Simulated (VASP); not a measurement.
# Sn4SeS3 (P4/mmm) in VASP: relaxation of cell and atoms with PBE

Aim: the relaxation of cell and atoms of Sn4SeS3 with PBE.

Everything below comes from runs of VASP 6.6.1. Logs are shortened: lines on timing, memory, paths and dates and some standing lists are left out, and cuts for length are marked.

### 1 The cell of the first run

It takes space group P4/mmm (No. 123, tetragonal). Conventional cell: a = 4.176 Å, b = 4.176 Å, c = 11.807 Å, α = 90.00°, β = 90.00°, γ = 90.00°. Within 3.9 Å of Sn (site symmetry 4/mmm) lie 6 S at 2.93 to 2.95 Å. Sn (site symmetry 4mm) has 5 S at 2.89 to 2.95 Å and 1 Se at 3.01 Å within 3.8 Å. Sn (site symmetry 4/mmm) has 4 Se at 2.95 Å and 2 S at 2.97 Å within 3.9 Å. Within 3.9 Å of Se (site symmetry 4/mmm) lie 6 Sn at 2.95 to 3.01 Å. S (site symmetry 4mm) has 6 Sn at 2.93 to 2.97 Å within 3.9 Å. S (site symmetry 4/mmm) has 6 Sn at 2.89 to 2.95 Å within 3.8 Å.

### 2 Relaxation of cell and atoms, PBE

Input file INCAR:

```
SYSTEM = Sn4SeS3
PREC = Accurate ; ENCUT = 600
EDIFF = 1E-6 ; ISMEAR = 0
SIGMA = 0.02 ; LREAL = .False.
LASPH = .True. ; NELM = 100
ALGO = Normal ; ISIF = 3
LWAVE = .False. ; LCHARG = .False.
GGA = PE ; IBRION = 2
NSW = 100 ; EDIFFG = -0.01
KPAR = 4
```

Input file KPOINTS:

```
Automatic mesh
0
Gamma
  8 8 4
  0 0 0
```

Input file POSCAR:

```
Sn4SeS3
1.0
    4.1759823000      0.0000000000      0.0000000000
    0.0000000000      4.1759823000      0.0000000000
    0.0000000000      0.0000000000     11.8066659000
Sn Se S
4 1 3
Direct
    0.0000000000      0.0000000000      0.0000000000
    0.5000000000      0.5000000000      0.2447390000
    0.0000000000      0.0000000000      0.5000000000
    0.5000000000      0.5000000000      0.7552610000
    0.5000000000      0.5000000000      0.5000000000
    0.0000000000      0.0000000000      0.7518750000
    0.5000000000      0.5000000000      0.0000000000
    0.0000000000      0.0000000000      0.2481250000
```

Potentials or basis: VASP PAW PBE potentials, release 64 (Sn_d, Se, S).

Command:

```console
> cat potpaw_PBE.64/Sn_d/POTCAR potpaw_PBE.64/Se/POTCAR potpaw_PBE.64/S/POTCAR > POTCAR
> mpirun -np 4 vasp_std > vasp.out
```

OUTCAR:

```text
SYSTEM = Sn4SeS3
   PREC = Accurate
   ENCUT = 600
   EDIFF = 1E-6
   ISMEAR = 0
   LREAL = .False.
   LASPH = .True.
   NELM = 100
   ISIF = 3
   GGA = PE
   IBRION = 2
   NSW = 100
   EDIFFG = -0.01

 ion  position               nearest neighbor table
   1  0.000  0.000  0.000-   6 2.93   8 2.93   7 2.95   7 2.95   7 2.95   7 2.95
   2  0.500  0.500  0.245-   7 2.89   8 2.95   8 2.95   8 2.95   8 2.95   5 3.01
   3  0.000  0.000  0.500-   5 2.95   5 2.95   5 2.95   5 2.95   8 2.97   6 2.97
   4  0.500  0.500  0.755-   7 2.89   6 2.95   6 2.95   6 2.95   6 2.95   5 3.01
   5  0.500  0.500  0.500-   3 2.95   3 2.95   3 2.95   3 2.95   4 3.01   2 3.01
   6  0.000  0.000  0.752-   1 2.93   4 2.95   4 2.95   4 2.95   4 2.95   3 2.97
   7  0.500  0.500  0.000-   2 2.89   4 2.89   1 2.95   1 2.95   1 2.95   1 2.95
   8  0.000  0.000  0.248-   1 2.93   2 2.95   2 2.95   2 2.95   2 2.95   3 2.97

  LATTYP: Found a simple tetragonal cell.
 ALAT       =     4.1759823000
 C/A-ratio  =     2.8272787219

  Lattice vectors:

 A1 = (   4.1759823000,   0.0000000000,   0.0000000000)
 A2 = (   0.0000000000,   4.1759823000,   0.0000000000)
 A3 = (   0.0000000000,   0.0000000000,  11.8066659000)

Analysis of symmetry for initial positions (statically):
=====================================================================
 Subroutine PRICEL returns:
 Original cell was already a primitive cell.

 Routine SETGRP: Setting up the symmetry group for a
 simple tetragonal supercell.

 Subroutine GETGRP returns: Found 16 space group operations
 (whereof 16 operations were pure point group operations)
 out of a pool of 16 trial point group operations.

The static configuration has the point symmetry D_4h.

Analysis of symmetry for dynamics (positions and initial velocities):
=====================================================================
 Subroutine PRICEL returns:
 Original cell was already a primitive cell.

 Routine SETGRP: Setting up the symmetry group for a
 simple tetragonal supercell.

 Subroutine GETGRP returns: Found 16 space group operations
 (whereof 16 operations were pure point group operations)
 out of a pool of 16 trial point group operations.

The dynamic configuration has the point symmetry D_4h.

 Subroutine INISYM returns: Found 16 space group operations
 (whereof 16 operations are pure point group operations),
 and found     1 'primitive' translations

----------------------------------------------------------------------------------------

                                     Primitive cell

  volume of cell :     205.8944

  direct lattice vectors                    reciprocal lattice vectors
     4.175982300  0.000000000  0.000000000     0.239464617  0.000000000  0.000000000
     0.000000000  4.175982300  0.000000000     0.000000000  0.239464617  0.000000000
     0.000000000  0.000000000 11.806665900     0.000000000  0.000000000  0.084697916

  length of vectors
     4.175982300  4.175982300 11.806665900     0.239464617  0.239464617  0.084697916

  position of ions in fractional coordinates (direct lattice)
     0.000000000  0.000000000  0.000000000
     0.500000000  0.500000000  0.244739000
     0.000000000  0.000000000  0.500000000
     0.500000000  0.500000000  0.755261000
     0.500000000  0.500000000  0.500000000
     0.000000000  0.000000000  0.751875000
     0.500000000  0.500000000  0.000000000
     0.000000000  0.000000000  0.248125000

  ion indices of the primitive-cell ions
   primitive index   ion index
                 1           1
                 2           2
                 3           3
                 4           4
                 5           5
                 6           6
                 7           7
                 8           8

----------------------------------------------------------------------------------------

 KPOINTS: Automatic mesh

Automatic generation of k-mesh.
 Grid dimensions read from file:
 generate k-points for:    8    8    4

 Generating k-lattice:

  Cartesian coordinates                     Fractional coordinates (reciprocal lattice)
     0.029933077  0.000000000  0.000000000     0.125000000  0.000000000  0.000000000
     0.000000000  0.029933077  0.000000000     0.000000000  0.125000000  0.000000000
     0.000000000  0.000000000  0.021174479     0.000000000  0.000000000  0.250000000

  Length of vectors
     0.029933077  0.029933077  0.021174479

  Shift w.r.t. Gamma in fractional coordinates (k-lattice)
     0.000000000  0.000000000  0.000000000

 Subroutine IBZKPT returns following result:
 ===========================================

 Found     45 irreducible k-points:

 Following reciprocal coordinates:
            Coordinates               Weight
  0.000000  0.000000  0.000000      1.000000
  0.125000  0.000000  0.000000      4.000000
  0.250000  0.000000  0.000000      4.000000
  0.375000  0.000000  0.000000      4.000000
  0.500000  0.000000  0.000000      2.000000
  0.125000  0.125000  0.000000      4.000000
[... 16 lines left out ...]
  0.375000  0.125000  0.250000     16.000000
  0.500000  0.125000  0.250000      8.000000
 [... further k-points ...]
   k-points           NKPTS =     45   k-points in BZ     NKDIM =     45   number of bands    NBANDS=     48
   number of dos      NEDOS =    301   number of ions     NIONS =      8
   total plane-waves  NPLWV = 124416
   dimension x,y,z NGX =    36 NGY =   36 NGZ =   96
   dimension x,y,z NGXF=    72 NGYF=   72 NGZF=  192
   ions per type =               4   1   3
   NGX,Y,Z   is equivalent  to a cutoff of  14.33, 14.33, 13.52 a.u.
   NGXF,Y,Z  is equivalent  to a cutoff of  28.66, 28.66, 27.03 a.u.
 SYSTEM =  Sn4SeS3
   PREC   = accura    normal or accurate (medium, high low for compatibility)
   ISTART =      0    job   : 0-new  1-cont  2-samecut
   ICHARG =      2    charge: 1-file 2-atom 10-const
   ISPIN  =      1    spin polarized calculation?
   LNONCOLLINEAR =      F non collinear calculations
   LSORBIT =      F    spin-orbit coupling
   LASPH  =      T    aspherical Exc in radial PAW
   ENCUT  =  600.0 eV  44.10 Ry    6.64 a.u.   8.34  8.34 23.58*2*pi/ulx,y,z
   NELM   =    100;   NELMIN=  2; NELMDL= -5     # of ELM steps
   EDIFF  = 0.1E-05   stopping-criterion for ELM
   LREAL  =      F    real-space projection
   EDIFFG = -.1E-01   stopping-criterion for IOM
   NSW    =    100    number of steps for IOM
   IBRION =      2    ionic relax: 0-MD 1-quasi-New 2-CG
   NFREE  =      1    steps in history (QN), initial steepest desc. (CG)
   ISIF   =      3    stress and relaxation
   ISYM   =      2    0-nonsym 1-usesym 2-fastsym
   POTIM  = 0.5000    time-step for ionic-motion
   TEBEG  =    0.0;   TEEND  =   0.0 temperature during run
   PSTRESS=    0.0 pullay stress
   NELECT =      80.0000    total number of electrons
   NUPDOWN=      -1.0000    fix difference up-down
   EMIN   =  10.00;   EMAX   =-10.00  energy-range for DOS
   EFERMI =   0.00;   METHOD = LEGACY
   ISMEAR =     0;   SIGMA  =   0.02  broadening in eV -4-tet -1-fermi 0-gaus
   EFERMI_NEDOS =   21; number of points for ismear=-14 and -15
   IALGO  =     38    algorithm
   IMIX   =      4    mixing-type and parameters
     AMIX     =   0.40;   BMIX     =  1.00
     AMIX_MAG =   1.60;   BMIX_MAG =  1.00
  volume/ion in A,a.u.               =      25.74       173.68
  Fermi-wavevector in a.u.,A,eV,Ry     =   1.194602  2.257471 19.416526  1.427074
  Thomas-Fermi vector in A             =   2.330588
   LORBIT       =      0    0 simple, 1 ext, 2 COOP (PROOUT), +10 PAW based schemes
   GGA     = PE    functional components
   LHFCALC =     F    Hartree Fock is set to
   AEXX    =    0.0000 exact exchange contribution
   IVDW    =     0    specifies the selected vdW correction
   LEPSILON=     F    determine dielectric tensor
   LRPA    =     F    only Hartree local field effects (RPA)
 conjugate gradient relaxation of ions
 non-spin polarized calculation
 Gauss-broadening in eV      SIGMA  =   0.02
  energy-cutoff  :      600.00
  volume of cell :      205.89
 maximum number of plane-waves:      6920
 NGX is ok and might be reduce to    36

 number of electron      79.9999964 magnetization

 Free energy of the ion-electron system (eV)
  ---------------------------------------------------
  ext. energy  EPLUGINS =         0.00000000
  ---------------------------------------------------
  free energy    TOTEN  =       -34.49113196 eV

  energy without entropy =      -34.49113195  energy(sigma->0) =      -34.49113195

 E-fermi :   6.2685     XC(G=0):  -9.6451

 val. band max:        6.2023473725   @ k =   0.5000   0.0000   0.2500
 cond. band min:       6.3345741066   @ k =   0.5000   0.0000   0.2500
 fundamental gap:      0.1322267340
 Fermi energy:         6.2684597691

 k-point     1 :       0.0000    0.0000    0.0000
  band No.  band energies     occupation
      1     -15.6715      2.00000
      2     -15.6618      2.00000
      3     -15.6533      2.00000
      4     -15.6487      2.00000
      5     -15.6487      2.00000
      6     -15.6076      2.00000
[... 40 lines left out ...]
     47      10.4393      0.00000
     48      10.4988      0.00000

 k-point     2 :       0.1250    0.0000    0.0000
  band No.  band energies     occupation
      1     -15.6698      2.00000
      2     -15.6600      2.00000
      3     -15.6546      2.00000
      4     -15.6494      2.00000
      5     -15.6486      2.00000
      6     -15.6069      2.00000
[... 40 lines left out ...]
     47       9.8437      0.00000
     48       9.8830      0.00000

 k-point     3 :       0.2500    0.0000    0.0000
  band No.  band energies     occupation
      1     -15.6667      2.00000
      2     -15.6577      2.00000
      3     -15.6549      2.00000
      4     -15.6508      2.00000
      5     -15.6484      2.00000
      6     -15.6061      2.00000
[... 40 lines left out ...]
     47       8.9090      0.00000
     48       8.9315      0.00000

 k-point     4 :       0.3750    0.0000    0.0000
  band No.  band energies     occupation
      1     -15.6645      2.00000
      2     -15.6608      2.00000
      3     -15.6522      2.00000
      4     -15.6489      2.00000
      5     -15.6483      2.00000
      6     -15.6056      2.00000
[... 958 lines left out ...]
     47       9.5473      0.00000
     48       9.6056      0.00000

 k-point    23 :       0.3750    0.1250    0.2500
  band No.  band energies     occupation
      1     -15.6634      2.00000
      2     -15.6618      2.00000
      3     -15.6523      2.00000
      4     -15.6491      2.00000
      5     -15.6489      2.00000
      6     -15.6032      2.00000
[... 40 lines left out ...]
     47       8.8704      0.00000
     48       8.9775      0.00000

 k-point    24 :       0.5000    0.1250    0.2500
  band No.  band energies     occupation
      1     -15.6647      2.00000
      2     -15.6612      2.00000
      3     -15.6529      2.00000
      4     -15.6491      2.00000
      5     -15.6465      2.00000
      6     -15.6029      2.00000
[... 40 lines left out ...]
     47       8.7335      0.00000
     48       8.7758      0.00000

 [... further k-points ...]

------------------------ aborting loop because EDIFF is reached ----------------------------------------

  FORCE on cell =-STRESS in cart. coord.  units (eV):
  Direction    XX          YY          ZZ          XY          YZ          ZX
  --------------------------------------------------------------------------------------
  -------------------------------------------------------------------------------------
  Total        0.0064664      0.0064664     -0.0227589      0.0000000      0.0000000     -0.0000000
  in kB        0.0503183      0.0503183     -0.1770998      0.0000000      0.0000000     -0.0000000
  external PRESSURE =      -0.0254877 kB  Pullay stress =       0.0000000 kB

 VOLUME and BASIS-vectors are now :
 -----------------------------------------------------------------------------
  energy-cutoff  :      600.00
  volume of cell :      205.89
      direct lattice vectors                 reciprocal lattice vectors
     4.175982300  0.000000000  0.000000000     0.239464617  0.000000000  0.000000000
     0.000000000  4.175982300  0.000000000     0.000000000  0.239464617  0.000000000
     0.000000000  0.000000000 11.806665900     0.000000000  0.000000000  0.084697916

 POSITION                                       TOTAL-FORCE (eV/Angst)
 -----------------------------------------------------------------------------------
      0.00000      0.00000      0.00000         0.000000      0.000000      0.000000
      2.08799      2.08799      2.88955         0.000000     -0.000000     -0.003999
      0.00000      0.00000      5.90333         0.000000      0.000000      0.000000
      2.08799      2.08799      8.91711        -0.000000     -0.000000      0.003999
      2.08799      2.08799      5.90333         0.000000      0.000000      0.000000
      0.00000      0.00000      8.87714         0.000000      0.000000      0.006222
      2.08799      2.08799      0.00000         0.000000      0.000000      0.000000
      0.00000      0.00000      2.92953        -0.000000      0.000000     -0.006222
 -----------------------------------------------------------------------------------
    total drift:                                0.000000      0.000000      0.000000

  FREE ENERGIE OF THE ION-ELECTRON SYSTEM (eV)
  ---------------------------------------------------
  free  energy   TOTEN  =       -34.4911319564 eV

  energy  without entropy=      -34.4911319501  energy(sigma->0) =      -34.49113195

 reached required accuracy - stopping structural energy minimisation
```

Wall time 2.9 min (4 MPI ranks of Oxide Virtual Turin-like, shared host); peak memory 0.64 GiB.

What came out:

```
Free energy                  : -34.4911 eV
Pressure after relaxing      : 0.0 GPa
Largest force after relaxing : 0.006 eV/Å
Band gap on the k mesh       : 0.13 eV
```

Forces in eV/Å, atoms in the order of the input:
```
Sn   0.000  0.000  0.000
Sn   0.000  0.000 -0.004
Sn   0.000  0.000  0.000
Sn   0.000  0.000  0.004
Se   0.000  0.000  0.000
S    0.000  0.000  0.006
S    0.000  0.000  0.000
S    0.000  0.000 -0.006
```

Final structure:
```yaml
crystal:
  lattice:
    - [4.17598, 0.00000, 0.00000]
    - [0.00000, 4.17598, 0.00000]
    - [0.00000, 0.00000, 11.80667]
  atoms:
    - { symbol: Sn, position: [0.00000, 0.00000, 0.00000] }
    - { symbol: Sn, position: [0.50000, 0.50000, 0.24474] }
    - { symbol: Sn, position: [0.00000, 0.00000, 0.50000] }
    - { symbol: Sn, position: [0.50000, 0.50000, 0.75526] }
    - { symbol: Se, position: [0.50000, 0.50000, 0.50000] }
    - { symbol: S, position: [0.00000, 0.00000, 0.75187] }
    - { symbol: S, position: [0.50000, 0.50000, 0.00000] }
    - { symbol: S, position: [0.00000, 0.00000, 0.24813] }
```

Caveat: the relaxation stopped at its first step, so nothing moved; semilocal functionals underestimate gaps, and a narrow one can read as zero; spin-orbit coupling is left out, which moves the levels of the heavy elements. A k mesh can miss the band edges.
